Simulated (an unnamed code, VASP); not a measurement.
**Sr2AlPd2 in VASP and in the unnamed code**

File INCAR:

```
SYSTEM = Sr2AlPd2
ALGO = Normal
EDIFF = 1E-7
ENCUT = 520
GGA = PS
ISIF = 2
ISMEAR = 0
LASPH = .TRUE.
LCHARG = .FALSE.
LREAL = .FALSE.
LWAVE = .FALSE.
NBANDS = 30
NELM = 60
PREC = Accurate
SIGMA = 0.1
```

File KPOINTS:

```
k-points
0
G
  6 6 6
  0 0 0
```

POSCAR

```
Sr2AlPd2
1.0
   -2.2620598246      2.2620598246      5.9351074605
    2.2620598246     -2.2620598246      5.9351074605
    2.2620598246      2.2620598246     -5.9351074605
Sr Al Pd
2 1 2
Direct
    0.6260000000      0.6260000000      0.0000000000
    0.3740000000      0.3740000000      0.0000000000
    0.0000000000      0.0000000000      0.0000000000
    0.2500000000      0.7500000000      0.5000000000
    0.7500000000      0.2500000000      0.5000000000
```

Input for the unnamed code:

```yaml
crystal:
  lattice:
    - [-2.2620598246, 2.2620598246, 5.9351074605]
    - [2.2620598246, -2.2620598246, 5.9351074605]
    - [2.2620598246, 2.2620598246, -5.9351074605]
  atoms:
    - { symbol: Sr, position: [0.626, 0.626, 0.0] }
    - { symbol: Sr, position: [0.374, 0.374, 0.0] }
    - { symbol: Al, position: [0.0, 0.0, 0.0] }
    - { symbol: Pd, position: [0.25, 0.75, 0.5] }
    - { symbol: Pd, position: [0.75, 0.25, 0.5] }
basis:
  ecutwfc: 420
kpoints:
  mp_grid: { grid: [6, 6, 6] }
hamiltonian:
  xc: pbesol
scf:
  occupations: { method: gaussian, width: 0.1 }
  lower_state_search: "off"
output:
  forces: true
  stress: true
  eigenvalues: true
```

Alike in both runs: task single point; functional PBEsol; k mesh 6 × 6 × 6; occupations gaussian, width 0.1 eV; no spin polarisation.

```csv
,VASP,unnamed code
version,VASP 6.6.1,unnamed code
potentials or method,"VASP PAW PBE potentials, release 64 (Sr_sv, Al, Pd)","scalar-relativistic, plane waves, PAW"
plane-wave cutoff (eV),520,420
valence electrons in the cell,43,59
```

The unnamed code gave:

```
gap on the k mesh at the Fermi level (eV)                     : none
pressure (GPa)                                                : 5.9
traceless stress, the component that is largest in VASP (GPa) : 3.89
rms of the force components (eV/Å)                            : 0.362
```

**Question.** Estimate VASP's values.

**Answer.** gap on the k mesh at the Fermi level (eV): none; pressure (GPa): 6.4; traceless stress, the component that is largest in VASP (GPa): 3.87; rms of the force components (eV/Å): 0.399.

VASP's potentials were made for PBE, not for PBEsol. Atom by atom the forces differ by 0.037 eV/Å (rms over components). A gap of «none» marks a metal or a gap that the smearing closes. VASP's potentials hold 43 valence electrons a cell and the unnamed code's 59, so a difference there can come from the potentials and not from the codes.

How long it took:

|  | VASP | unnamed code |
| --- | --- | --- |
| wall time | not given | 7.1 s |
| run on | 1 core | 1 thread |
| processor | Intel Xeon Platinum 8259CL (Skylake/Cascade Lake) | Arm Neoverse V1 |
| launch command | `mpirun -np 1 vasp_std > vasp.out` | `dft run input.yaml --threads 1 --pin off --max-ram 2560MiB --backend cpu --events-out ev --progress --plain --runs-dir out` |

Each run was timed once on a shared host, so it is rough. A run may also have computed things that aren't shown. The unnamed code was a development build. These times show the scale of the cost.
